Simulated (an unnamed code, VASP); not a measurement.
## CdS: VASP beside the unnamed code

Contents of POSCAR:

```
CdS
1.0
    4.2611695877      0.0000000000      0.0000000000
   -2.1305847939      3.6902811128      0.0000000000
    0.0000000000      0.0000000000      5.8041729400
Cd S
1 1
Direct
    0.0000000000      0.0000000000      0.4426919200
    0.6666666667      0.3333333333      0.4343080800
```

The input INCAR.step1:

```
SYSTEM = CdS
PREC = Accurate
ENCUT = 520
EDIFF = 1E-5
ISMEAR = -1
SIGMA = 0.05
LREAL = .False.
LASPH = .True.
NELM = 100
ALGO = Normal
ISIF = 2
LWAVE = .True.
LCHARG = .False.
NBANDS = 16
GGA = PE
```

INCAR.step2

```
SYSTEM = CdS
PREC = Accurate
ENCUT = 520
EDIFF = 1E-7
ISMEAR = -1
SIGMA = 0.05
LREAL = .False.
LASPH = .True.
NELM = 100
ALGO = Normal
ISIF = 2
LWAVE = .False.
LCHARG = .False.
GGA = PE
LHFCALC = .True.
AEXX = 0.25
PRECFOCK = Normal
NBANDS = 16
ISTART = 1
```

The input KPOINTS:

```
regular mesh
0
Gamma
  4 4 3
  0 0 0
```

Contents of input:

```
crystal:
  lattice:
    - [4.2611695877, 0.0, 0.0]
    - [-2.1305847939, 3.6902811128, 0.0]
    - [0.0, 0.0, 5.80417294]
  atoms:
    - { symbol: Cd, position: [0.0, 0.0, 0.44269192] }
    - { symbol: S, position: [0.6666666667, 0.3333333333, 0.43430808] }
hamiltonian:
  xc: pbe0
  pseudopotentials: { kind: paw }
kpoints:
  mp_grid: { grid: [4, 4, 3] }
  band_path:
    path:
      - [[0.0, 0.0, 0.0], [0.5, 0.0, 0.0], [0.3333333333, 0.3333333333, 0.0], [0.0, 0.0, 0.0], [0.0, 0.0, 0.5], [0.5, 0.0, 0.5], [0.3333333333, 0.3333333333, 0.5], [0.0, 0.0, 0.5]]
      - [[0.5, 0.0, 0.5], [0.5, 0.0, 0.0]]
      - [[0.3333333333, 0.3333333333, 0.0], [0.3333333333, 0.3333333333, 0.5]]
    npoints: 4
scf:
  occupations: { method: fermi_dirac, width: 0.05 }
  n_extra_bands: 6
output:
  forces: true
  stress: true
  eigenvalues: true
  fatbands: false
  write_density: true
  write_potential: true
  elf: true
  volumetric_format: npy
```

Alike in both runs: functional PBE0; k mesh 4 × 4 × 3; occupations fermi-dirac, width 0.05 eV; no spin polarisation.

|  | VASP | unnamed code |
| --- | --- | --- |
| version | VASP 6.6.1 | unnamed code |
| potentials or method | VASP PAW PBE potentials, release 64 (Cd, S) | unnamed-code PAW |
| plane-wave cutoff (eV) | 520 | 420 |
| valence electrons in the cell | 18 | 26 |
| task | single point | band structure |

|  | VASP | unnamed code | unnamed code less VASP |
| --- | --- | --- | --- |
| gap on the k mesh at the Fermi level (eV) | 3.22 | 3.18 | -0.032 |
| least direct gap on the mesh (eV) | 3.22 | 3.19 | -0.032 |
| pressure (GPa) | -0.7 | -0.8 | -0.13 |
| traceless stress, the component that is largest in VASP (GPa) | 0.64 | 0.81 | +0.167 |
| rms of the force components (eV/Å) | 0.009 | 0.011 | +0.0016 |

Atom by atom the forces differ by 0.002 eV/Å (rms over components). VASP's potentials hold 18 valence electrons a cell and the unnamed code's 26, so a difference there can come from the potentials and not from the codes.

The k mesh is coarse, so the values compare programs but aren't converged.

How long it took:

- unnamed code: 63 s of wall time on 1 NVIDIA H100 GPU, with 2 threads of an AMD EPYC 7R13 (Zen 3).

Each run was timed once on a shared host, so it is rough. A run may also have computed things that aren't shown. The unnamed code was a development build.
